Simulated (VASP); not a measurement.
# Nb in VASP: a series of runs, part 2 of 2

VASP 6.6.1. The steps go on from the part before.

## Step 3: Single point, PBE

File INCAR:

```
PREC = Accurate ; ENCUT = 520
EDIFF = 1E-6 ; ISMEAR = -1
SIGMA = 0.08 ; LREAL = False
LASPH = True ; NELM = 100
ALGO = Normal ; ISIF = 2
LWAVE = False ; LCHARG = False
GGA = PE ; NBANDS = 26
```

File KPOINTS:

```
Automatic mesh
0
Gamma
  13 13 1
```

File POSCAR:

```
Nb
1.0
    2.8679417328      0.0000000000      0.0000000000
   -0.9559805776      2.7039213964      0.0000000000
    0.0000000000      0.0000000000     20.6833000000
Nb
3
Direct
    0.0000000000      0.0000000000      0.3900268676
    0.5000000000      0.5000000000      0.5000000111
    0.0000000000      0.0000000000      0.6099731213
```

Potentials or basis: VASP PAW PBE potentials, release 64 (Nb_sv).

Command:

```sh
$ cat potpaw_PBE.64/Nb_sv/POTCAR > POTCAR
$ mpirun -np 1 vasp_std > vasp.out
```

OUTCAR:

```text
PREC = Accurate
   ENCUT = 520
   EDIFF = 1E-6
   ISMEAR = -1
   LREAL = False
   LASPH = True
   NELM = 100
   ISIF = 2
   GGA = PE

 ion  position               nearest neighbor table
   1  0.000  0.000  0.390-   2 2.81   2 2.81
   2  0.500  0.500  0.500-   3 2.81   3 2.81   1 2.81   1 2.81
   3  0.000  0.000  0.610-   2 2.81   2 2.81

  LATTYP: Found a base centered orthorhombic cell.
 ALAT       =     3.3116138629
 B/A-ratio  =     1.4142135624
 C/A-ratio  =     6.2456858971

  Lattice vectors:

 A1 = (   2.8679417328,   0.0000000000,   0.0000000000)
 A2 = (  -0.9559805776,   2.7039213964,   0.0000000000)
 A3 = (   0.0000000000,   0.0000000000,  20.6833000000)

Analysis of symmetry for initial positions (statically):
=====================================================================
 Subroutine PRICEL returns:
 Original cell was already a primitive cell.

 Routine SETGRP: Setting up the symmetry group for a
 base centered orthorhombic supercell.

 Subroutine GETGRP returns: Found  8 space group operations
 (whereof  8 operations were pure point group operations)
 out of a pool of  8 trial point group operations.

The static configuration has the point symmetry D_2h.

Analysis of symmetry for dynamics (positions and initial velocities):
=====================================================================
 Subroutine PRICEL returns:
 Original cell was already a primitive cell.

 Routine SETGRP: Setting up the symmetry group for a
 base centered orthorhombic supercell.

 Subroutine GETGRP returns: Found  8 space group operations
 (whereof  8 operations were pure point group operations)
 out of a pool of  8 trial point group operations.

The dynamic configuration has the point symmetry D_2h.

 Subroutine INISYM returns: Found  8 space group operations
 (whereof  8 operations are pure point group operations),
 and found     1 'primitive' translations

----------------------------------------------------------------------------------------

                                     Primitive cell

  volume of cell :     160.3926

  direct lattice vectors                    reciprocal lattice vectors
     2.867941733  0.000000000  0.000000000     0.348682119  0.123277745  0.000000000
    -0.955980578  2.703921396  0.000000000     0.000000000  0.369833236  0.000000000
     0.000000000  0.000000000 20.683300000     0.000000000  0.000000000  0.048348184

  length of vectors
     2.867941733  2.867941733 20.683300000     0.369833236  0.369833236  0.048348184

  position of ions in fractional coordinates (direct lattice)
     0.000000000  0.000000000  0.390026868
     0.500000000  0.500000000  0.500000011
     0.000000000  0.000000000  0.609973121

  ion indices of the primitive-cell ions
   primitive index   ion index
                 1           1
                 2           2
                 3           3

----------------------------------------------------------------------------------------

 KPOINTS: Automatic mesh

Automatic generation of k-mesh.
 Grid dimensions read from file:
 generate k-points for:   13   13    1

 Generating k-lattice:

  Cartesian coordinates                     Fractional coordinates (reciprocal lattice)
     0.026821701  0.009482903  0.000000000     0.076923077  0.000000000  0.000000000
     0.000000000  0.028448710  0.000000000     0.000000000  0.076923077  0.000000000
     0.000000000  0.000000000  0.048348184     0.000000000  0.000000000  1.000000000

  Length of vectors
     0.028448710  0.028448710  0.048348184

  Shift w.r.t. Gamma in fractional coordinates (k-lattice)
     0.000000000  0.000000000  0.000000000

 Subroutine IBZKPT returns following result:
 ===========================================

 Found     49 irreducible k-points:

 Following reciprocal coordinates:
            Coordinates               Weight
  0.000000  0.000000  0.000000      1.000000
  0.076923  0.000000  0.000000      4.000000
  0.153846  0.000000  0.000000      4.000000
  0.230769 -0.000000  0.000000      4.000000
  0.307692  0.000000  0.000000      4.000000
  0.384615  0.000000  0.000000      4.000000
[... 16 lines left out ...]
  0.384615  0.153846  0.000000      4.000000
  0.461538  0.153846  0.000000      4.000000
 [... further k-points ...]
   k-points           NKPTS =     49   k-points in BZ     NKDIM =     49   number of bands    NBANDS=     26
   number of dos      NEDOS =    301   number of ions     NIONS =      3
   total plane-waves  NPLWV =  92160
   dimension x,y,z NGX =    24 NGY =   24 NGZ =  160
   dimension x,y,z NGXF=    48 NGYF=   48 NGZF=  320
   ions per type =               3
   NGX,Y,Z   is equivalent  to a cutoff of  13.91, 13.91, 12.86 a.u.
   NGXF,Y,Z  is equivalent  to a cutoff of  27.82, 27.82, 25.72 a.u.
 SYSTEM =  unknown system
   PREC   = accura    normal or accurate (medium, high low for compatibility)
   ISTART =      0    job   : 0-new  1-cont  2-samecut
   ICHARG =      2    charge: 1-file 2-atom 10-const
   ISPIN  =      1    spin polarized calculation?
   LNONCOLLINEAR =      F non collinear calculations
   LSORBIT =      F    spin-orbit coupling
   LASPH  =      T    aspherical Exc in radial PAW
   ENCUT  =  520.0 eV  38.22 Ry    6.18 a.u.   5.33  5.33 38.46*2*pi/ulx,y,z
   NELM   =    100;   NELMIN=  2; NELMDL= -5     # of ELM steps
   EDIFF  = 0.1E-05   stopping-criterion for ELM
   LREAL  =      F    real-space projection
   EDIFFG = 0.1E-04   stopping-criterion for IOM
   NSW    =      0    number of steps for IOM
   IBRION =     -1    ionic relax: 0-MD 1-quasi-New 2-CG
   NFREE  =      0    steps in history (QN), initial steepest desc. (CG)
   ISIF   =      2    stress and relaxation
   ISYM   =      2    0-nonsym 1-usesym 2-fastsym
   POTIM  = 0.5000    time-step for ionic-motion
   TEBEG  =    0.0;   TEEND  =   0.0 temperature during run
   PSTRESS=    0.0 pullay stress
   NELECT =      39.0000    total number of electrons
   NUPDOWN=      -1.0000    fix difference up-down
   EMIN   =  10.00;   EMAX   =-10.00  energy-range for DOS
   EFERMI =   0.00;   METHOD = LEGACY
   ISMEAR =    -1;   SIGMA  =   0.08  broadening in eV -4-tet -1-fermi 0-gaus
   EFERMI_NEDOS =   21; number of points for ismear=-14 and -15
   IALGO  =     38    algorithm
   IMIX   =      4    mixing-type and parameters
     AMIX     =   0.40;   BMIX     =  1.00
     AMIX_MAG =   1.60;   BMIX_MAG =  1.00
  volume/ion in A,a.u.               =      53.46       360.79
  Fermi-wavevector in a.u.,A,eV,Ry     =   1.021806  1.930933 14.205663  1.044087
  Thomas-Fermi vector in A             =   2.155450
   LORBIT       =      0    0 simple, 1 ext, 2 COOP (PROOUT), +10 PAW based schemes
   GGA     = PE    functional components
   LHFCALC =     F    Hartree Fock is set to
   AEXX    =    0.0000 exact exchange contribution
   IVDW    =     0    specifies the selected vdW correction
   LEPSILON=     F    determine dielectric tensor
   LRPA    =     F    only Hartree local field effects (RPA)
 non-spin polarized calculation
  energy-cutoff  :      520.00
  volume of cell :      160.39
 maximum number of plane-waves:      4353
 NGX is ok and might be reduce to    24

 number of electron      39.0000000 magnetization

 Free energy of the ion-electron system (eV)
  ---------------------------------------------------
  ext. energy  EPLUGINS =         0.00000000
  ---------------------------------------------------
  free energy    TOTEN  =       -28.64946980 eV

  energy without entropy =      -28.55922845  energy(sigma->0) =      -28.60434912

 E-fermi :   0.9678     XC(G=0):  -5.2340

 val. band max:        0.9675354824   @ k =  -0.3077   0.3077   0.0000
 cond. band min:       0.9729393659   @ k =  -0.3846   0.2308   0.0000
 fundamental gap:      0.0054038834
 Fermi energy:         0.9678285441

 k-point     1 :       0.0000    0.0000    0.0000
  band No.  band energies     occupation
      1     -53.7204      2.00000
      2     -53.6840      2.00000
      3     -53.4018      2.00000
      4     -30.2437      2.00000
      5     -29.8403      2.00000
      6     -29.3871      2.00000
[... 18 lines left out ...]
     25       3.5274      0.00000
     26       3.7053      0.00000
[... 644 lines left out ...]
      4     -30.2353      2.00000
      5     -30.1396      2.00000
      6     -30.1046      2.00000
[... 18 lines left out ...]
     25       4.0598      0.00000
     26       4.6958      0.00000

 [... further k-points ...]

------------------------ aborting loop because EDIFF is reached ----------------------------------------

  FORCE on cell =-STRESS in cart. coord.  units (eV):
  Direction    XX          YY          ZZ          XY          YZ          ZX
  --------------------------------------------------------------------------------------
  -------------------------------------------------------------------------------------
  Total       -3.5574323     -3.2767955     -0.1107528      0.3968804      0.0000000      0.0000000
  in kB      -35.5355475    -32.7322381     -1.1063208      3.9644782      0.0000000      0.0000000
  external PRESSURE =     -23.1247021 kB  Pullay stress =       0.0000000 kB

 VOLUME and BASIS-vectors are now :
 -----------------------------------------------------------------------------
  energy-cutoff  :      520.00
  volume of cell :      160.39
      direct lattice vectors                 reciprocal lattice vectors
     2.867941733  0.000000000  0.000000000     0.348682119  0.123277745  0.000000000
    -0.955980578  2.703921396  0.000000000     0.000000000  0.369833236  0.000000000
     0.000000000  0.000000000 20.683300000     0.000000000  0.000000000  0.048348184

 POSITION                                       TOTAL-FORCE (eV/Angst)
 -----------------------------------------------------------------------------------
      0.00000      0.00000      8.06704         0.000000     -0.000000      0.015949
      0.95598      1.35196     10.34165        -0.000000      0.000000      0.000000
      0.00000      0.00000     12.61626        -0.000000      0.000000     -0.015949
 -----------------------------------------------------------------------------------
    total drift:                               -0.000000      0.000000     -0.000011

  FREE ENERGIE OF THE ION-ELECTRON SYSTEM (eV)
  ---------------------------------------------------
  free  energy   TOTEN  =       -28.6494697998 eV

  energy  without entropy=      -28.5592284458  energy(sigma->0) =      -28.60434912
```

Run time: 3.2 min. Hardware: 1 thread of Intel Xeon 6975P-C (Granite Rapids), shared host; peak memory 0.37 GiB.

What came out:

* Free energy: -28.6495 eV
* Largest force: 0.016 eV/Å
* Band gap on the k mesh: zero (an odd number of electrons rules out a gap without spin polarisation)

Forces on the atoms (eV/Å):
```
Nb   0.000  0.000  0.016
Nb   0.000  0.000  0.000
Nb   0.000  0.000 -0.016
```

Caveat: there is no dipole correction, which matters where the two faces differ.
